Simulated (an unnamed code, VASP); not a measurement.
# BeAl6: VASP beside the unnamed code

INCAR

```
  ALGO = Normal
  EDIFF = 1E-7
  ENCUT = 520
  GGA = PE
  ISIF = 2
  ISMEAR = 0
  LASPH = T
  LCHARG = T
  LELF = T
  LREAL = F
  LVHAR = T
  LWAVE = F
  NBANDS = 19
  NELM = 60
  PREC = Accurate
  SIGMA = 0.1
```

KPOINTS

```
k-points
0
Gamma
  4 4 4
```

Contents of POSCAR:

```
BeAl6
1.0
    2.6414671900     -3.8940896500      0.0000000000
    2.6414671900      3.8940896500      0.0000000000
    0.0000000000      0.0000000000      4.8427753300
Be Al
1 6
Direct
    0.5000000000      0.5000000000      0.5000000000
    0.0032283800      0.6757459000      0.0000000000
    0.9967716200      0.3242541000      0.0000000000
    0.6757459000      0.0032283800      0.0000000000
    0.3242541000      0.9967716200      0.0000000000
    0.8750608200      0.1249391800      0.5000000000
    0.1249391800      0.8750608200      0.5000000000
```

Input for the unnamed code:

```yaml
crystal:
  lattice:
    - [2.64146719, -3.89408965, 0.0]
    - [2.64146719, 3.89408965, 0.0]
    - [0.0, 0.0, 4.84277533]
  atoms:
    - { symbol: Be, position: [0.5, 0.5, 0.5] }
    - { symbol: Al, position: [0.00322838, 0.6757459, 0.0] }
    - { symbol: Al, position: [0.99677162, 0.3242541, 0.0] }
    - { symbol: Al, position: [0.6757459, 0.00322838, 0.0] }
    - { symbol: Al, position: [0.3242541, 0.99677162, 0.0] }
    - { symbol: Al, position: [0.87506082, 0.12493918, 0.5] }
    - { symbol: Al, position: [0.12493918, 0.87506082, 0.5] }
basis:
  ecutwfc: 420
kpoints:
  mp_grid: { grid: [4, 4, 4] }
hamiltonian:
  xc: pbe
scf:
  occupations: { method: gaussian, width: 0.1 }
  lower_state_search: "off"
output:
  forces: true
  stress: true
  eigenvalues: true
```

Alike in both runs: task single point; functional PBE; k mesh 4 × 4 × 4; occupations gaussian, width 0.1 eV; no spin polarisation.

```csv
,VASP,unnamed code
version,VASP 6.6.1,unnamed code
potentials or method,"VASP PAW PBE potentials, release 64 (Be, Al)","scalar-relativistic, plane waves, PAW"
plane-wave cutoff (eV),520,420
valence electrons in the cell,20,20
```

```tsv
	VASP	unnamed code	unnamed code less VASP
gap on the k mesh at the Fermi level (eV)	none	none	-
rms of the force components (eV/Å)	9.447	9.474	+0.0266
```

Atom by atom the forces differ by 0.031 eV/Å (rms over components). A gap of «none» marks a metal or a gap that the smearing closes.

Time and hardware:

- unnamed code: 1.7 s of wall time on 1 thread of an Intel Xeon Platinum 8581C (Emerald Rapids), started by `dft run input.yaml --threads 1 --pin off --max-ram 2560MiB --backend cpu --events-out ev --progress --plain --runs-dir out`.

Each run was timed once on a host shared with other jobs, which can slow it. A run may also have computed things that aren't shown. The unnamed code was a development build. These times show the scale of the cost.
